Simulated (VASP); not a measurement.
# Rh (P6_3/mmc) in VASP: notebook

Runs on Rh. Level: r2SCAN. Tasks: single point.

Program: VASP 6.6.1. These are calculated values, not measurements. Logs are shortened: lines on timing, memory, paths and dates and some standing lists are left out, and cuts for length are marked.

## Step 1: The cell of the first run

It takes space group P6_3/mmc (No. 194, hexagonal). The conventional cell has a = 2.650 Å, b = 2.650 Å, c = 4.428 Å, α = 90.00°, β = 90.00°, γ = 120.00°. Within 3.5 Å of Rh (site symmetry -6m2) lie 12 Rh at 2.65 to 2.69 Å.

This isn't the form of Rh at room conditions, which is fcc.

## Step 2: Single point, r2SCAN (biaxial strain in the a-b plane: -2.0 %, then relaxed in part)

Input file POSCAR:

```
Rh
1.0
    2.6495703198      0.0000000000      0.0000000000
   -1.3247851599      2.2945952061      0.0000000000
    0.0000000000      0.0000000000      4.4280676086
Rh
2
Direct
    0.6666666667      0.3333333333      0.7500000000
    0.3333333333      0.6666666667      0.2500000000
```

Input file INCAR.step1:

```
ALGO = Normal ; EDIFF = 1E-5
ENCUT = 680 ; GGA = PE
GGA_COMPAT = F ; ISMEAR = 0
LASPH = T ; LCHARG = F
LREAL = F ; LWAVE = T
NBANDS = 24 ; NELM = 120
PREC = Accurate ; SIGMA = 0.1
```

Input file INCAR.step2:

```
ALGO = Normal ; EDIFF = 1E-6
ENCUT = 680 ; GGA_COMPAT = F
ISIF = 2 ; ISMEAR = 0
ISTART = 1 ; LASPH = T
LCHARG = T ; LELF = T
LMIXTAU = T ; LREAL = F
LVHAR = T ; LWAVE = F
METAGGA = R2SCAN ; NBANDS = 24
NELM = 120 ; PREC = Accurate
SIGMA = 0.1
```

Input file KPOINTS:

```
k-points
0
Gamma
  24 24 12
```

Potentials or basis: VASP PAW PBE potentials, release 64 (Rh_sv_GW).

On the command line:

```
$ cat potpaw_PBE.64/Rh_sv_GW/POTCAR > POTCAR
$ cp INCAR.step1 INCAR
$ mpirun -np 1 vasp_std > vasp.out
$ cp INCAR.step2 INCAR
$ mpirun -np 1 vasp_std > vasp.out
```

OUTCAR:

```text
EDIFF = 1E-6
   ENCUT = 680
   ISIF = 2
   ISMEAR = 0
   ISTART = 1
   LASPH = T
   LREAL = F
   METAGGA = R2SCAN
   NELM = 120
   PREC = Accurate

 ion  position               nearest neighbor table
   1  0.667  0.333  0.750-
   2  0.333  0.667  0.250-

  LATTYP: Found a hexagonal cell.
 ALAT       =     2.6495703198
 C/A-ratio  =     1.6712398895

  Lattice vectors:

 A1 = (   2.6495703198,   0.0000000000,   0.0000000000)
 A2 = (  -1.3247851599,   2.2945952061,   0.0000000000)
 A3 = (   0.0000000000,   0.0000000000,   4.4280676086)

Analysis of symmetry for initial positions (statically):
=====================================================================
 Subroutine PRICEL returns:
 Original cell was already a primitive cell.

 Routine SETGRP: Setting up the symmetry group for a
 hexagonal supercell.

 Subroutine GETGRP returns: Found 24 space group operations
 (whereof 12 operations were pure point group operations)
 out of a pool of 24 trial point group operations.

The static configuration has the point symmetry D_3d.
 The point group associated with its full space group is D_6h.

Analysis of symmetry for dynamics (positions and initial velocities):
=====================================================================
 Subroutine PRICEL returns:
 Original cell was already a primitive cell.

 Routine SETGRP: Setting up the symmetry group for a
 hexagonal supercell.

 Subroutine GETGRP returns: Found 24 space group operations
 (whereof 12 operations were pure point group operations)
 out of a pool of 24 trial point group operations.

The dynamic configuration has the point symmetry D_3d.
 The point group associated with its full space group is D_6h.

 Subroutine INISYM returns: Found 24 space group operations
 (whereof 12 operations are pure point group operations),
 and found     1 'primitive' translations

----------------------------------------------------------------------------------------

                                     Primitive cell

  volume of cell :      26.9213

  direct lattice vectors                    reciprocal lattice vectors
     2.649570320  0.000000000  0.000000000     0.377419687  0.217903358  0.000000000
    -1.324785160  2.294595206  0.000000000     0.000000000  0.435806715  0.000000000
     0.000000000  0.000000000  4.428067609     0.000000000  0.000000000  0.225832144

  length of vectors
     2.649570320  2.649570320  4.428067609     0.435806715  0.435806715  0.225832144

  position of ions in fractional coordinates (direct lattice)
     0.666666667  0.333333333  0.750000000
     0.333333333  0.666666667  0.250000000

  ion indices of the primitive-cell ions
   primitive index   ion index
                 1           1
                 2           2

----------------------------------------------------------------------------------------

 KPOINTS: k-points

Automatic generation of k-mesh.
 Grid dimensions read from file:
 generate k-points for:   24   24   12

 Generating k-lattice:

  Cartesian coordinates                     Fractional coordinates (reciprocal lattice)
     0.015725820  0.009079307  0.000000000     0.041666667  0.000000000  0.000000000
     0.000000000  0.018158613  0.000000000     0.000000000  0.041666667  0.000000000
     0.000000000  0.000000000  0.018819345     0.000000000  0.000000000  0.083333333

  Length of vectors
     0.018158613  0.018158613  0.018819345

  Shift w.r.t. Gamma in fractional coordinates (k-lattice)
     0.000000000  0.000000000  0.000000000

 Subroutine IBZKPT returns following result:
 ===========================================

 Found    427 irreducible k-points:

 Following reciprocal coordinates:
            Coordinates               Weight
  0.000000  0.000000  0.000000      1.000000
  0.041667  0.000000  0.000000      6.000000
  0.083333  0.000000  0.000000      6.000000
  0.125000  0.000000  0.000000      6.000000
  0.166667  0.000000  0.000000      6.000000
  0.208333  0.000000  0.000000      6.000000
[... 16 lines left out ...]
  0.416667  0.041667  0.000000     12.000000
  0.458333  0.041667  0.000000     12.000000
 [... further k-points ...]
   k-points           NKPTS =    427   k-points in BZ     NKDIM =    427   number of bands    NBANDS=     24
   number of dos      NEDOS =    301   number of ions     NIONS =      2
   total plane-waves  NPLWV =  23040
   dimension x,y,z NGX =    24 NGY =   24 NGZ =   40
   dimension x,y,z NGXF=    48 NGYF=   48 NGZF=   80
   ions per type =               2
   NGX,Y,Z   is equivalent  to a cutoff of  15.06, 15.06, 15.02 a.u.
   NGXF,Y,Z  is equivalent  to a cutoff of  30.12, 30.12, 30.03 a.u.
 SYSTEM =  unknown system
   PREC   = accura    normal or accurate (medium, high low for compatibility)
   ISTART =      1    job   : 0-new  1-cont  2-samecut
   ICHARG =      0    charge: 1-file 2-atom 10-const
   ISPIN  =      1    spin polarized calculation?
   LNONCOLLINEAR =      F non collinear calculations
   LSORBIT =      F    spin-orbit coupling
   LASPH  =      T    aspherical Exc in radial PAW
   ENCUT  =  680.0 eV  49.98 Ry    7.07 a.u.   5.63  5.63  9.42*2*pi/ulx,y,z
   NELM   =    120;   NELMIN=  2; NELMDL=  0     # of ELM steps
   EDIFF  = 0.1E-05   stopping-criterion for ELM
   LREAL  =      F    real-space projection
[... 7 lines left out ...]
   TEBEG  =    0.0;   TEEND  =   0.0 temperature during run
   PSTRESS=    0.0 pullay stress
   NELECT =      34.0000    total number of electrons
   NUPDOWN=      -1.0000    fix difference up-down
   EMIN   =  10.00;   EMAX   =-10.00  energy-range for DOS
   EFERMI =   0.00;   METHOD = LEGACY
   ISMEAR =     0;   SIGMA  =   0.10  broadening in eV -4-tet -1-fermi 0-gaus
   EFERMI_NEDOS =   21; number of points for ismear=-14 and -15
   IALGO  =     38    algorithm
   IMIX   =      4    mixing-type and parameters
     AMIX     =   0.40;   BMIX     =  1.00
     AMIX_MAG =   1.60;   BMIX_MAG =  1.00
  volume/ion in A,a.u.               =      13.46        90.84
  Fermi-wavevector in a.u.,A,eV,Ry     =   1.769576  3.344014 42.605271  3.131399
  Thomas-Fermi vector in A             =   2.836537
   LORBIT       =      0    0 simple, 1 ext, 2 COOP (PROOUT), +10 PAW based schemes
   METAGGA = R2SCAN    functional components
   LHFCALC =     F    Hartree Fock is set to
   AEXX    =    0.0000 exact exchange contribution
   IVDW    =     0    specifies the selected vdW correction
   LEPSILON=     F    determine dielectric tensor
   LRPA    =     F    only Hartree local field effects (RPA)
 non-spin polarized calculation
 Gauss-broadening in eV      SIGMA  =   0.10
  energy-cutoff  :      680.00
  volume of cell :       26.92
 maximum number of plane-waves:      1111
 NGX is ok and might be reduce to    24

 number of electron      34.0000007 magnetization

 Free energy of the ion-electron system (eV)
  ---------------------------------------------------
  ext. energy  EPLUGINS =         0.00000000
  ---------------------------------------------------
  free energy    TOTEN  =       -46.45601086 eV

  energy without entropy =      -46.44156043  energy(sigma->0) =      -46.44878565

 E-fermi :  11.1333     XC(G=0): -15.4342

 val. band max:       11.1329802378   @ k =   0.2083   0.0417   0.3333
 cond. band min:      11.1346449229   @ k =   0.2500   0.0000   0.3333
 fundamental gap:      0.0016646851
 Fermi energy:        11.1333035240

 k-point     1 :       0.0000    0.0000    0.0000
  band No.  band energies     occupation
      1     -70.1646      2.00000
      2     -70.0424      2.00000
      3     -37.5695      2.00000
      4     -36.8569      2.00000
      5     -36.8569      2.00000
      6     -36.7773      2.00000
[... 16 lines left out ...]
     23      29.3772      0.00000
     24      30.4367      0.00000

 k-point     2 :       0.0417    0.0000    0.0000
  band No.  band energies     occupation
      1     -70.1624      2.00000
      2     -70.0412      2.00000
      3     -37.5648      2.00000
      4     -36.8688      2.00000
      5     -36.8605      2.00000
      6     -36.7788      2.00000
[... 16 lines left out ...]
     23      29.4634      0.00000
     24      30.5225      0.00000

 k-point     3 :       0.0833    0.0000    0.0000
  band No.  band energies     occupation
      1     -70.1562      2.00000
      2     -70.0377      2.00000
      3     -37.5512      2.00000
      4     -36.9038      2.00000
      5     -36.8711      2.00000
      6     -36.8035      2.00000
[... 16 lines left out ...]
     23      29.7084      0.00000
     24      30.7286      0.00000

 k-point     4 :       0.1250    0.0000    0.0000
  band No.  band energies     occupation
      1     -70.1461      2.00000
      2     -70.0322      2.00000
      3     -37.5290      2.00000
      4     -36.9594      2.00000
      5     -36.8878      2.00000
      6     -36.8600      2.00000
[... 16 lines left out ...]
     23      30.0607      0.00000
     24      30.8577      0.00000

 k-point     5 :       0.1667    0.0000    0.0000
  band No.  band energies     occupation
      1     -70.1329      2.00000
      2     -70.0251      2.00000
      3     -37.4991      2.00000
      4     -37.0318      2.00000
      5     -36.9328      2.00000
      6     -36.9092      2.00000
[... 16 lines left out ...]
     23      30.3469      0.00000
     24      30.8650      0.00000

 k-point     6 :       0.2083    0.0000    0.0000
  band No.  band energies     occupation
      1     -70.1172      2.00000
      2     -70.0171      2.00000
      3     -37.4627      2.00000
      4     -37.1161      2.00000
      5     -37.0164      2.00000
      6     -36.9337      2.00000
[... 16 lines left out ...]
     23      29.9849      0.00000
     24      30.6725      0.00000
[... 379 lines left out ...]
 k-point    21 :       0.3333    0.0417    0.0000
  band No.  band energies     occupation
      1     -70.0559      2.00000
      2     -69.9915      2.00000
      3     -37.4165      2.00000
      4     -37.3087      2.00000
      5     -37.3052      2.00000
      6     -37.0240      2.00000
[... 16 lines left out ...]
     23      26.8122      0.00000
     24      27.3826      0.00000

 k-point    22 :       0.3750    0.0417    0.0000
  band No.  band energies     occupation
      1     -70.0416      2.00000
      2     -69.9876      2.00000
      3     -37.4799      2.00000
      4     -37.3674      2.00000
      5     -37.2629      2.00000
      6     -37.0427      2.00000
[... 16 lines left out ...]
     23      26.0694      0.00000
     24      26.8049      0.00000

 k-point    23 :       0.4167    0.0417    0.0000
  band No.  band energies     occupation
      1     -70.0308      2.00000
      2     -69.9856      2.00000
      3     -37.5245      2.00000
      4     -37.4087      2.00000
      5     -37.2283      2.00000
      6     -37.0558      2.00000
[... 16 lines left out ...]
     23      25.5203      0.00000
     24      26.3277      0.00000

 k-point    24 :       0.4583    0.0417    0.0000
  band No.  band energies     occupation
      1     -70.0249      2.00000
      2     -69.9849      2.00000
      3     -37.5476      2.00000
      4     -37.4299      2.00000
      5     -37.2079      2.00000
      6     -37.0626      2.00000
[... 16 lines left out ...]
     23      25.2179      0.00000
     24      26.0269      0.00000

 [... further k-points ...]

------------------------ aborting loop because EDIFF is reached ----------------------------------------

  FORCE on cell =-STRESS in cart. coord.  units (eV):
  Direction    XX          YY          ZZ          XY          YZ          ZX
  --------------------------------------------------------------------------------------
  -------------------------------------------------------------------------------------
  Total        1.7260408      1.7260408      0.0063329      0.0000000     -0.0000000      0.0000000
  in kB      102.7225670    102.7225670      0.3768900      0.0000000     -0.0000000      0.0000000
  external PRESSURE =      68.6073413 kB  Pullay stress =       0.0000000 kB

 VOLUME and BASIS-vectors are now :
 -----------------------------------------------------------------------------
  energy-cutoff  :      680.00
  volume of cell :       26.92
      direct lattice vectors                 reciprocal lattice vectors
     2.649570320  0.000000000  0.000000000     0.377419687  0.217903358  0.000000000
    -1.324785160  2.294595206  0.000000000     0.000000000  0.435806715  0.000000000
     0.000000000  0.000000000  4.428067609     0.000000000  0.000000000  0.225832144

 POSITION                                       TOTAL-FORCE (eV/Angst)
 -----------------------------------------------------------------------------------
      1.32479      0.76487      3.32105         0.000000     -0.000000      0.000000
     -0.00000      1.52973      1.10702        -0.000000      0.000000      0.000000
 -----------------------------------------------------------------------------------
    total drift:                               -0.000000      0.000000     -0.000000

  FREE ENERGIE OF THE ION-ELECTRON SYSTEM (eV)
  ---------------------------------------------------
  free  energy   TOTEN  =       -46.4560108612 eV

  energy  without entropy=      -46.4415604330  energy(sigma->0) =      -46.44878565
```

It took 22 min on 1 thread of AMD EPYC 7R13 (Zen 3), shared host; peak memory 0.48 GiB.

Results:

```
Free energy            : -46.4560 eV
Pressure               : 6.9 GPa
Band gap on the k mesh : zero (bands 17 and 18 overlap by 2.71 eV)
```

Levels at points of the mesh, in eV from the Fermi level:
```
           k point  band 14  band 15  band 16  band 17  band 18  band 19  band 20  band 21
(0.00, 0.00, 0.00)    -2.73    -2.73    -1.80    -1.80     0.17     0.17     0.53     8.84
(0.50, 0.00, 0.00)    -2.48    -2.10     0.57     0.65     0.92     3.38     5.69    11.06
(0.00, 0.00, 0.50)    -3.28    -3.28    -3.28    -0.45    -0.45    -0.45    -0.45    15.22
(0.50, 0.00, 0.50)    -1.67    -0.27    -0.27     0.81     0.81     2.97     2.97    10.17
```

Caveat: the cell differs from its parent crystal (biaxial strain in the a-b plane: -2.0 %, then relaxed in part); the stress differs along the axes, from 0 to 10 GPa; the PAW data sets were made with another functional, which shifts forces and pressure a little.

## Step 3: Single point, r2SCAN (12.53 Å³/atom)

This run uses another cell than the first one, of 12.53 Å³/atom.

Input file POSCAR:

```
Rh
1.0
    2.6177544318      0.0000000000      0.0000000000
   -1.3088772159      2.2670418388      0.0000000000
    0.0000000000      0.0000000000      4.2211765401
Rh
2
Direct
    0.6666666667      0.3333333333      0.7500000000
    0.3333333333      0.6666666667      0.2500000000
```

Input file INCAR.step1:

```
PREC = Accurate ; ENCUT = 680
ISMEAR = 0 ; SIGMA = 0.1
LREAL = False ; LASPH = True
NELM = 120 ; NBANDS = 24
GGA = PE ; ALGO = Normal
EDIFF = 1E-5 ; LWAVE = True
LCHARG = False ; GGA_COMPAT = False
```

Input file INCAR.step2:

```
PREC = Accurate ; ENCUT = 680
EDIFF = 1E-6 ; ISMEAR = 0
SIGMA = 0.1 ; LREAL = False
LASPH = True ; NELM = 120
ALGO = Normal ; ISIF = 2
LWAVE = False ; LCHARG = False
METAGGA = R2SCAN ; LMIXTAU = True
NBANDS = 24 ; ISTART = 1
GGA_COMPAT = False
```

Input file KPOINTS:

```
Automatic mesh
0
Gamma
  18 18 10
```

Potentials or basis: VASP PAW PBE potentials, release 64 (Rh_sv_GW).

On the command line:

```
$ cat potpaw_PBE.64/Rh_sv_GW/POTCAR > POTCAR
$ cp INCAR.step1 INCAR
$ mpirun -np 1 vasp_std > vasp.out
$ cp INCAR.step2 INCAR
$ mpirun -np 1 vasp_std > vasp.out
```

Wall time 3.5 min (1 thread of Intel Xeon 6975P-C (Granite Rapids), shared host); peak memory 0.33 GiB.

It converged, with:

| Item | Value |
| --- | --- |
| Free energy | -46.2514 eV |
| Pressure | 33.6 GPa |
| Band gap on the k mesh | zero (bands 17 and 18 overlap by 2.89 eV) |

Levels at points of the mesh, in eV from the Fermi level:
| k point | band 14 | band 15 | band 16 | band 17 | band 18 | band 19 | band 20 | band 21 |
| --- | --- | --- | --- | --- | --- | --- | --- | --- |
| (0.00, 0.00, 0.00) | -3.03 | -3.03 | -2.35 | -2.35 | 0.13 | 0.13 | 0.81 | 10.15 |
| (0.50, 0.00, 0.00) | -2.66 | -2.52 | 0.49 | 0.76 | 0.87 | 3.52 | 5.97 | 11.66 |
| (0.00, 0.00, 0.50) | -3.80 | -3.76 | -3.76 | -0.54 | -0.54 | -0.54 | -0.54 | 15.62 |
| (0.50, 0.00, 0.50) | -2.06 | -0.39 | -0.39 | 0.72 | 0.72 | 3.04 | 3.04 | 10.82 |

Caveat: the cell stands under pressure; the PAW data sets were made with another functional, which shifts forces and pressure a little.

## Step 4: Single point, r2SCAN (13.35 Å³/atom)

This run uses another cell than the first one, of 13.35 Å³/atom.

Input file POSCAR:

```
Rh
1.0
    2.6755389846      0.0000000000      0.0000000000
   -1.3377694923      2.3170847294      0.0000000000
    0.0000000000      0.0000000000      4.3072402650
Rh
2
Direct
    0.6666666667      0.3333333333      0.7500000000
    0.3333333333      0.6666666667      0.2500000000
```

Input file INCAR.step1:

```
SYSTEM = Rh
  PREC = Accurate
  ENCUT = 680
  ISMEAR = 0
  SIGMA = 0.1
  LREAL = .FALSE.
  LASPH = .TRUE.
  NELM = 120
  NBANDS = 24
  GGA = PE
  ALGO = Normal
  EDIFF = 1E-5
  LWAVE = .TRUE.
  LCHARG = .FALSE.
  GGA_COMPAT = .FALSE.
```

Input file INCAR.step2:

```
SYSTEM = Rh
  PREC = Accurate
  ENCUT = 680
  EDIFF = 1E-6
  ISMEAR = 0
  SIGMA = 0.1
  LREAL = .FALSE.
  LASPH = .TRUE.
  NELM = 120
  ALGO = Normal
  ISIF = 2
  LWAVE = .FALSE.
  LCHARG = .TRUE.
  METAGGA = R2SCAN
  LMIXTAU = .TRUE.
  LELF = .TRUE.
  LVHAR = .TRUE.
  NBANDS = 24
  ISTART = 1
  GGA_COMPAT = .FALSE.
```

Input file KPOINTS:

```
Automatic mesh
0
G
  18 18 10
  0 0 0
```

On the command line:

```
$ cat potpaw_PBE.64/Rh_sv_GW/POTCAR > POTCAR
$ cp INCAR.step1 INCAR
$ mpirun -np 1 vasp_std > vasp.out
$ cp INCAR.step2 INCAR
$ mpirun -np 1 vasp_std > vasp.out
```

It took 9.7 min on 1 thread of Intel Xeon Platinum 8259CL at 2.50GHz (Skylake/Cascade Lake), shared host; peak memory 0.34 GiB.

The run converged. Its results:

```
Free energy            : -46.4651 eV
Pressure               : 9.2 GPa
Band gap on the k mesh : zero (bands 17 and 18 overlap by 2.61 eV)
```

Levels at points of the mesh, in eV from the Fermi level:
| k point | band 14 | band 15 | band 16 | band 17 | band 18 | band 19 | band 20 | band 21 |
| --- | --- | --- | --- | --- | --- | --- | --- | --- |
| (0.00, 0.00, 0.00) | -2.74 | -2.74 | -2.14 | -2.14 | 0.13 | 0.13 | 0.88 | 9.46 |
| (0.50, 0.00, 0.00) | -2.41 | -2.31 | 0.42 | 0.68 | 0.77 | 3.28 | 5.58 | 11.13 |
| (0.00, 0.00, 0.50) | -3.44 | -3.44 | -3.44 | -0.50 | -0.50 | -0.50 | -0.50 | 15.54 |
| (0.50, 0.00, 0.50) | -1.86 | -0.34 | -0.34 | 0.63 | 0.63 | 2.91 | 2.91 | 10.12 |

Caveat: the cell stands under pressure; the PAW data sets were made with another functional, which shifts forces and pressure a little.

## Step 5: Overview

| cell | k mesh | gap on the mesh (eV) | pressure (GPa) |
| --- | --- | --- | --- |
| a = 2.650, b = 2.650, c = 4.428 Å, angles 90.0, 90.0, 120.0°, 2 atoms | 24 × 24 × 12 | none | 6.9 |
| a = 2.618, b = 2.618, c = 4.221 Å, angles 90.0, 90.0, 120.0°, 2 atoms | 18 × 18 × 10 | none | 33.6 |
| a = 2.676, b = 2.676, c = 4.307 Å, angles 90.0, 90.0, 120.0°, 2 atoms | 18 × 18 × 10 | none | 9.2 |

Alike in all rows: task single point; level r2SCAN; potentials or basis VASP PAW PBE potentials, release 64 (Rh_sv_GW); no spin polarisation; cutoff (eV) 680; smearing gaussian 0.1 eV.

Caveats: the PAW data sets were made with another functional, which shifts forces and pressure a little; the cell stands under pressure (at least some runs); the stress differs along the axes, from 0 to 10 GPa (at least some runs).

Total energies depend on the potentials used, so only differences within one code and one set of settings carry meaning.
